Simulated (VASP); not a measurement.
# AlAs5 (R-3m) in VASP: single point with PBE

Aim: the single point of AlAs5 with PBE.

Everything below comes from runs of VASP 6.6.1. Logs are shortened: lines on timing, memory, paths and dates and some standing lists are left out, and cuts for length are marked.

## 1. The cell of the first run

The structure is trigonal, space group R-3m (No. 166). The conventional cell has a = 5.493 Å, b = 5.493 Å, c = 14.193 Å, α = 90.00°, β = 90.00°, γ = 120.00°. Al (site symmetry -3m) has 12 As at 2.85 to 3.17 Å within 3.8 Å. Within 3.7 Å of As (site symmetry 3m) lie 12 As at 2.77 to 3.68 Å and 3 Al at 3.17 Å. As (site symmetry 2/m) has 10 As at 2.75 to 3.68 Å and 2 Al at 2.85 Å within 3.7 Å.

The cell was generated, and may not be a known phase.

## 2. Single point, PBE

INCAR

```
  ALGO = Normal
  EDIFF = 1E-6
  ENCUT = 500
  GGA = PE
  GGA_COMPAT = False
  ISIF = 2
  ISMEAR = 0
  LASPH = True
  LCHARG = False
  LREAL = False
  LWAVE = False
  NBANDS = 23
  NELM = 120
  PREC = Accurate
  SIGMA = 0.2
```

KPOINTS

```
k-points
0
Gamma
  4 4 4
```

POSCAR

```
AlAs5
1.0
    2.7463236352      1.5855906883      4.7311237059
   -2.7463236352      1.5855906883      4.7311237059
    0.0000000000     -3.1711813819      4.7311237041
Al As
1 5
Direct
    0.5000000000      0.5000000000      0.5000000000
    0.1729422609      0.1729422609      0.1729422609
    0.8270577391      0.8270577391      0.8270577391
    0.5000000000      0.5000000000      0.0000000000
    0.0000000000      0.5000000000      0.5000000000
    0.5000000000      0.0000000000      0.5000000000
```

Potentials or basis: VASP PAW PBE potentials, release 64 (Al, As).

Command:

```
cat potpaw_PBE.64/Al/POTCAR potpaw_PBE.64/As/POTCAR > POTCAR
mpirun -np 1 vasp_std > vasp.out
```

OUTCAR:

```text
EDIFF = 1E-6
   ENCUT = 500
   GGA = PE
   ISIF = 2
   ISMEAR = 0
   LASPH = True
   LREAL = False
   NELM = 120
   PREC = Accurate

 ion  position               nearest neighbor table
   1  0.500  0.500  0.500-   4 2.85   4 2.85   6 2.85   5 2.85   6 2.85   5 2.85
   2  0.173  0.173  0.173-   5 2.77   6 2.77   4 2.77
   3  0.827  0.827  0.827-   5 2.77   6 2.77   4 2.77
   4  0.500  0.500  0.000-   5 2.75   6 2.75   6 2.75   5 2.75   2 2.77   3 2.77   1 2.85   1 2.85

   5  0.000  0.500  0.500-   6 2.75   6 2.75   4 2.75   4 2.75   2 2.77   3 2.77   1 2.85   1 2.85

   6  0.500  0.000  0.500-   5 2.75   5 2.75   4 2.75   4 2.75   2 2.77   3 2.77   1 2.85   1 2.85

  LATTYP: Found a trigonal (rhomboedric) cell.
 ALAT       =     5.6956055745
 COS(alpha) =     0.5349992944

  Lattice vectors:

 A1 = (   2.7463236352,   1.5855906883,   4.7311237059)
 A2 = (  -2.7463236352,   1.5855906883,   4.7311237059)
 A3 = (   0.0000000000,  -3.1711813819,   4.7311237041)

Analysis of symmetry for initial positions (statically):
=====================================================================
 Subroutine PRICEL returns:
 Original cell was already a primitive cell.

 Routine SETGRP: Setting up the symmetry group for a
 trigonal (rhombohedral) supercell.

 Subroutine GETGRP returns: Found 12 space group operations
 (whereof 12 operations were pure point group operations)
 out of a pool of 12 trial point group operations.

The static configuration has the point symmetry D_3d.

Analysis of symmetry for dynamics (positions and initial velocities):
=====================================================================
 Subroutine PRICEL returns:
 Original cell was already a primitive cell.

 Routine SETGRP: Setting up the symmetry group for a
 trigonal (rhombohedral) supercell.

 Subroutine GETGRP returns: Found 12 space group operations
 (whereof 12 operations were pure point group operations)
 out of a pool of 12 trial point group operations.

The dynamic configuration has the point symmetry D_3d.

 Subroutine INISYM returns: Found 12 space group operations
 (whereof 12 operations are pure point group operations),
 and found     1 'primitive' translations

----------------------------------------------------------------------------------------

                                     Primitive cell

  volume of cell :     123.6114

  direct lattice vectors                    reciprocal lattice vectors
     2.746323635  1.585590688  4.731123706     0.182061573  0.105113298  0.070455425
    -2.746323635  1.585590688  4.731123706    -0.182061573  0.105113298  0.070455425
     0.000000000 -3.171181382  4.731123704     0.000000000 -0.210226596  0.070455425

  length of vectors
     5.695605575  5.695605575  5.695605575     0.221718715  0.221718715  0.221718715

  position of ions in fractional coordinates (direct lattice)
     0.500000000  0.500000000  0.500000000
     0.172942261  0.172942261  0.172942261
     0.827057739  0.827057739  0.827057739
     0.500000000  0.500000000  0.000000000
     0.000000000  0.500000000  0.500000000
     0.500000000  0.000000000  0.500000000

  ion indices of the primitive-cell ions
   primitive index   ion index
                 1           1
                 2           2
                 3           3
                 4           4
                 5           5
                 6           6

----------------------------------------------------------------------------------------

 KPOINTS: k-points

Automatic generation of k-mesh.
 Grid dimensions read from file:
 generate k-points for:    4    4    4

 Generating k-lattice:

  Cartesian coordinates                     Fractional coordinates (reciprocal lattice)
     0.045515393  0.026278324  0.017613856     0.250000000  0.000000000  0.000000000
    -0.045515393  0.026278324  0.017613856     0.000000000  0.250000000  0.000000000
     0.000000000 -0.052556649  0.017613856     0.000000000  0.000000000  0.250000000

  Length of vectors
     0.055429679  0.055429679  0.055429679

  Shift w.r.t. Gamma in fractional coordinates (k-lattice)
     0.000000000  0.000000000  0.000000000

 Subroutine IBZKPT returns following result:
 ===========================================

 Found     13 irreducible k-points:

 Following reciprocal coordinates:
            Coordinates               Weight
  0.000000  0.000000  0.000000      1.000000
  0.250000  0.000000 -0.000000      6.000000
  0.500000  0.000000 -0.000000      3.000000
  0.250000  0.250000 -0.000000      6.000000
  0.500000  0.250000  0.000000     12.000000
 -0.250000  0.250000  0.000000      6.000000
  0.500000  0.500000 -0.000000      3.000000
  0.250000  0.250000  0.250000      2.000000
  0.500000  0.250000  0.250000      6.000000
 -0.250000  0.250000  0.250000      6.000000
  0.500000  0.500000  0.250000      6.000000
 -0.250000  0.500000  0.250000      6.000000
  0.500000  0.500000  0.500000      1.000000
   k-points           NKPTS =     13   k-points in BZ     NKDIM =     13   number of bands    NBANDS=     23
   number of dos      NEDOS =    301   number of ions     NIONS =      6
   total plane-waves  NPLWV =  74088
   dimension x,y,z NGX =    42 NGY =   42 NGZ =   42
   dimension x,y,z NGXF=    84 NGYF=   84 NGZF=   84
   ions per type =               1   5
   NGX,Y,Z   is equivalent  to a cutoff of  12.26, 12.26, 12.26 a.u.
   NGXF,Y,Z  is equivalent  to a cutoff of  24.52, 24.52, 24.52 a.u.
 SYSTEM =  unknown system
   PREC   = accura    normal or accurate (medium, high low for compatibility)
   ISTART =      0    job   : 0-new  1-cont  2-samecut
   ICHARG =      2    charge: 1-file 2-atom 10-const
   ISPIN  =      1    spin polarized calculation?
   LNONCOLLINEAR =      F non collinear calculations
   LSORBIT =      F    spin-orbit coupling
   LASPH  =      T    aspherical Exc in radial PAW
   ENCUT  =  500.0 eV  36.75 Ry    6.06 a.u.  10.38 10.38 10.38*2*pi/ulx,y,z
   NELM   =    120;   NELMIN=  2; NELMDL= -5     # of ELM steps
   EDIFF  = 0.1E-05   stopping-criterion for ELM
   LREAL  =      F    real-space projection
   EDIFFG = 0.1E-04   stopping-criterion for IOM
   NSW    =      0    number of steps for IOM
   IBRION =     -1    ionic relax: 0-MD 1-quasi-New 2-CG
   NFREE  =      0    steps in history (QN), initial steepest desc. (CG)
   ISIF   =      2    stress and relaxation
   ISYM   =      2    0-nonsym 1-usesym 2-fastsym
   POTIM  = 0.5000    time-step for ionic-motion
   TEBEG  =    0.0;   TEEND  =   0.0 temperature during run
   PSTRESS=    0.0 pullay stress
   NELECT =      28.0000    total number of electrons
   NUPDOWN=      -1.0000    fix difference up-down
   EMIN   =  10.00;   EMAX   =-10.00  energy-range for DOS
   EFERMI =   0.00;   METHOD = LEGACY
   ISMEAR =     0;   SIGMA  =   0.20  broadening in eV -4-tet -1-fermi 0-gaus
   EFERMI_NEDOS =   21; number of points for ismear=-14 and -15
   IALGO  =     38    algorithm
   IMIX   =      4    mixing-type and parameters
     AMIX     =   0.40;   BMIX     =  1.00
     AMIX_MAG =   1.60;   BMIX_MAG =  1.00
  volume/ion in A,a.u.               =      20.60       139.03
  Fermi-wavevector in a.u.,A,eV,Ry     =   0.997948  1.885849 13.550054  0.995901
  Thomas-Fermi vector in A             =   2.130139
   LORBIT       =      0    0 simple, 1 ext, 2 COOP (PROOUT), +10 PAW based schemes
   GGA     = PE    functional components
   LHFCALC =     F    Hartree Fock is set to
   AEXX    =    0.0000 exact exchange contribution
   IVDW    =     0    specifies the selected vdW correction
   LEPSILON=     F    determine dielectric tensor
   LRPA    =     F    only Hartree local field effects (RPA)
 non-spin polarized calculation
 Gauss-broadening in eV      SIGMA  =   0.20
  energy-cutoff  :      500.00
  volume of cell :      123.61
 maximum number of plane-waves:      3153
 NGX is ok and might be reduce to    42

 number of electron      28.0000001 magnetization

 Free energy of the ion-electron system (eV)
  ---------------------------------------------------
  ext. energy  EPLUGINS =         0.00000000
  ---------------------------------------------------
  free energy    TOTEN  =       -24.89864247 eV

  energy without entropy =      -24.83821661  energy(sigma->0) =      -24.86842954

 E-fermi :   5.3663     XC(G=0): -10.1027

 val. band max:        5.3610082825   @ k =  -0.2500   0.2500   0.2500
 cond. band min:       5.3675149322   @ k =   0.2500   0.0000  -0.0000
 fundamental gap:      0.0065066497
 Fermi energy:         5.3663386954

 k-point     1 :       0.0000    0.0000    0.0000
  band No.  band energies     occupation
      1      -9.0520      2.00000
      2      -4.5506      2.00000
      3      -4.5235      2.00000
      4      -3.6927      2.00000
      5      -3.6927      2.00000
      6      -0.9098      2.00000
[... 15 lines left out ...]
     22      11.1386      0.00000
     23      12.9428      0.00000

 k-point     2 :       0.2500    0.0000   -0.0000
  band No.  band energies     occupation
      1      -8.6846      2.00000
      2      -5.8693      2.00000
      3      -4.4227      2.00000
      4      -3.7864      2.00000
      5      -3.6381      2.00000
      6      -0.2716      2.00000
[... 15 lines left out ...]
     22      10.5838      0.00000
     23      12.1974      0.00000

 k-point     3 :       0.5000    0.0000   -0.0000
  band No.  band energies     occupation
      1      -7.8679      2.00000
      2      -7.2283      2.00000
      3      -4.2479      2.00000
      4      -3.9145      2.00000
      5      -3.8708      2.00000
      6      -0.4828      2.00000
[... 15 lines left out ...]
     22      10.6534      0.00000
     23      11.6209      0.00000

 k-point     4 :       0.2500    0.2500   -0.0000
  band No.  band energies     occupation
      1      -8.6022      2.00000
      2      -5.7238      2.00000
      3      -4.7384      2.00000
      4      -3.9530      2.00000
      5      -3.9262      2.00000
      6      -0.3996      2.00000
[... 15 lines left out ...]
     22      10.6944      0.00000
     23      11.7172      0.00000

 k-point     5 :       0.5000    0.2500    0.0000
  band No.  band energies     occupation
      1      -7.8853      2.00000
      2      -6.8444      2.00000
      3      -4.8369      2.00000
      4      -4.4604      2.00000
      5      -3.8699      2.00000
      6      -0.3618      2.00000
[... 15 lines left out ...]
     22       9.3562      0.00000
     23      10.8501      0.00000

 k-point     6 :      -0.2500    0.2500    0.0000
  band No.  band energies     occupation
      1      -8.0812      2.00000
      2      -6.7317      2.00000
      3      -4.7569      2.00000
      4      -4.1200      2.00000
      5      -3.7714      2.00000
      6      -0.5045      2.00000
[... 15 lines left out ...]
     22       9.8929      0.00000
     23      11.1296      0.00000

 k-point     7 :       0.5000    0.5000   -0.0000
  band No.  band energies     occupation
      1      -7.8152      2.00000
      2      -6.5581      2.00000
      3      -5.0763      2.00000
      4      -4.8474      2.00000
      5      -4.1768      2.00000
      6      -0.5238      2.00000
[... 15 lines left out ...]
     22       9.3730      0.00000
     23      10.8216      0.00000

 k-point     8 :       0.2500    0.2500    0.2500
  band No.  band energies     occupation
      1      -8.7779      2.00000
      2      -5.8666      2.00000
      3      -3.7432      2.00000
      4      -3.7413      2.00000
      5      -3.7413      2.00000
      6      -1.5555      2.00000
[... 15 lines left out ...]
     22      11.6348      0.00000
     23      11.7613      0.00000

 k-point     9 :       0.5000    0.2500    0.2500
  band No.  band energies     occupation
      1      -8.2870      2.00000
      2      -6.4352      2.00000
      3      -4.8869      2.00000
      4      -3.8381      2.00000
      5      -3.7158      2.00000
      6      -0.5861      2.00000
[... 15 lines left out ...]
     22      10.2185      0.00000
     23      10.7787      0.00000

 k-point    10 :      -0.2500    0.2500    0.2500
  band No.  band energies     occupation
      1      -7.8706      2.00000
      2      -6.8879      2.00000
      3      -4.7886      2.00000
      4      -4.3246      2.00000
      5      -4.0348      2.00000
      6       0.0280      2.00000
[... 15 lines left out ...]
     22      10.1622      0.00000
     23      10.8819      0.00000

 k-point    11 :       0.5000    0.5000    0.2500
  band No.  band energies     occupation
      1      -8.1466      2.00000
      2      -6.4954      2.00000
      3      -4.9703      2.00000
      4      -4.0239      2.00000
      5      -3.9978      2.00000
      6      -0.5370      2.00000
[... 15 lines left out ...]
     22       9.9637      0.00000
     23      10.2924      0.00000

 k-point    12 :      -0.2500    0.5000    0.2500
  band No.  band energies     occupation
      1      -7.6275      2.00000
      2      -6.9491      2.00000
      3      -5.1580      2.00000
      4      -4.8128      2.00000
      5      -3.6782      2.00000
      6      -0.0733      2.00000
[... 15 lines left out ...]
     22       9.2971      0.00000
     23      10.5470      0.00000

 k-point    13 :       0.5000    0.5000    0.5000
  band No.  band energies     occupation
      1      -8.3456      2.00000
      2      -6.7495      2.00000
      3      -3.7861      2.00000
      4      -3.7861      2.00000
      5      -3.4944      2.00000
      6      -2.0428      2.00000
[... 15 lines left out ...]
     22      10.1323      0.00000
     23      10.1780      0.00000

------------------------ aborting loop because EDIFF is reached ----------------------------------------

  FORCE on cell =-STRESS in cart. coord.  units (eV):
  Direction    XX          YY          ZZ          XY          YZ          ZX
  --------------------------------------------------------------------------------------
  -------------------------------------------------------------------------------------
  Total        0.3066894      0.3066894      0.4416966      0.0000000     -0.0000000      0.0000000
  in kB        3.9751264      3.9751264      5.7250104      0.0000000     -0.0000000      0.0000000
  external PRESSURE =       4.5584211 kB  Pullay stress =       0.0000000 kB

 VOLUME and BASIS-vectors are now :
 -----------------------------------------------------------------------------
  energy-cutoff  :      500.00
  volume of cell :      123.61
      direct lattice vectors                 reciprocal lattice vectors
     2.746323635  1.585590688  4.731123706     0.182061573  0.105113298  0.070455425
    -2.746323635  1.585590688  4.731123706    -0.182061573  0.105113298  0.070455425
     0.000000000 -3.171181382  4.731123704     0.000000000 -0.210226596  0.070455425

 POSITION                                       TOTAL-FORCE (eV/Angst)
 -----------------------------------------------------------------------------------
      0.00000     -0.00000      7.09669        -0.000000     -0.000000      0.000000
      0.00000     -0.00000      2.45463        -0.000000      0.000000     -0.034610
      0.00000     -0.00000     11.73874        -0.000000     -0.000000      0.034610
      0.00000      1.58559      4.73112         0.000000     -0.000000     -0.000000
     -1.37316     -0.79280      4.73112        -0.000000     -0.000000      0.000000
      1.37316     -0.79280      4.73112         0.000000     -0.000000     -0.000000
 -----------------------------------------------------------------------------------
    total drift:                               -0.000000     -0.000000      0.000000

  FREE ENERGIE OF THE ION-ELECTRON SYSTEM (eV)
  ---------------------------------------------------
  free  energy   TOTEN  =       -24.8986424710 eV

  energy  without entropy=      -24.8382166109  energy(sigma->0) =      -24.86842954
```

Run time: 41 s. Hardware: 1 thread of Intel Xeon 8481C, shared host; peak memory 0.25 GiB.

Results:

| Quantity | Value |
| --- | --- |
| Free energy | -24.8986 eV |
| Pressure | 0.5 GPa |
| Largest force | 0.035 eV/Å |
| Band gap on the k mesh | zero (bands 14 and 15 overlap by 1.42 eV) |

Forces on the atoms (eV/Å):
```
Al   0.000  0.000  0.000
As   0.000  0.000 -0.035
As   0.000  0.000  0.035
As   0.000  0.000  0.000
As   0.000  0.000  0.000
As   0.000  0.000  0.000
```

Levels at points of the mesh, in eV from the Fermi level:
```tsv
k point	band 10	band 11	band 12	band 13	band 14	band 15	band 16	band 17	band 18	band 19
(0.00, 0.00, 0.00)	-3.19	-3.03	-3.03	-2.60	-2.60	-0.57	3.49	3.49	3.75	4.69
(0.50, 0.00, 0.00)	-1.63	-1.35	-0.78	-0.71	-0.61	0.98	1.37	1.87	2.14	2.57
(0.50, 0.50, 0.00)	-1.84	-1.75	-1.45	-0.60	-0.42	-0.36	0.08	1.36	1.88	2.61
(0.50, 0.50, 0.50)	-2.15	-2.15	-0.88	-0.60	-0.60	0.89	1.47	1.47	2.53	3.51
```
